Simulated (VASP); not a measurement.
Set up this calculation in VASP 6.6.1, as the native input.

| Property | Result |
| --- | --- |
| Task | single point |
| Functional | PBE |
| Dispersion | D3(BJ) |
| Potentials or basis | VASP PAW PBE potentials, release 64 (Zr_sv, Se) |
| Cutoff | 400 eV |
| k mesh | 12 × 12 × 1 |
| Occupations | gaussian, width 0.02 eV |
| Spin | no spin polarisation |
| Dipole correction | yes |
| Further INCAR settings | ALGO = Normal; EDIFF = 1e-06; NBANDS = 19; NELMDL = -8 |

The structure of ZrSe2 lies in POSCAR:

```
ZrSe2
1.0
    3.5670000000      0.0000000000      0.0000000000
   -1.7835000000      3.0891126153      0.0000000000
    0.0000000000      0.0000000000     32.0000000000
Zr Se
1 2
Direct
    0.0000000000      0.0000000000      0.5000000000
    0.3333333333      0.6666666667      0.5530468750
    0.6666666667      0.3333333333      0.4469531250
```

These files were run (other wordings do the same):

INCAR

```
SYSTEM = ZrSe2
PREC = Accurate
ENCUT = 400
EDIFF = 1E-6
ISMEAR = 0
SIGMA = 0.02
LREAL = .FALSE.
LASPH = .TRUE.
NELM = 120
ALGO = Normal
ISIF = 2
LWAVE = .FALSE.
LCHARG = .FALSE.
LDIPOL = .TRUE.
IDIPOL = 3
DIPOL = 0.5 0.5 0.500
GGA = PE
IVDW = 12
NBANDS = 19
GGA_COMPAT = .FALSE.
NELMDL = -8
```

KPOINTS

```
Automatic mesh
0
G
  12 12 1
  0 0 0
```

Potentials or basis: VASP PAW PBE potentials, release 64 (Zr_sv, Se).

Launch:

```sh
$ cat potpaw_PBE.64/Zr_sv/POTCAR potpaw_PBE.64/Se/POTCAR > POTCAR
$ mpirun -np 1 vasp_std > vasp.out
```

Results of the run:

The largest force is 0.138 eV/Å and the band gap on the k mesh is zero (bands 12 and 13 overlap by 0.39 eV). The dispersion energy per atom is -0.297 eV.

It took 2.6 min on 1 thread of Intel Xeon 8481C (shared host), peak memory 0.38 GiB.
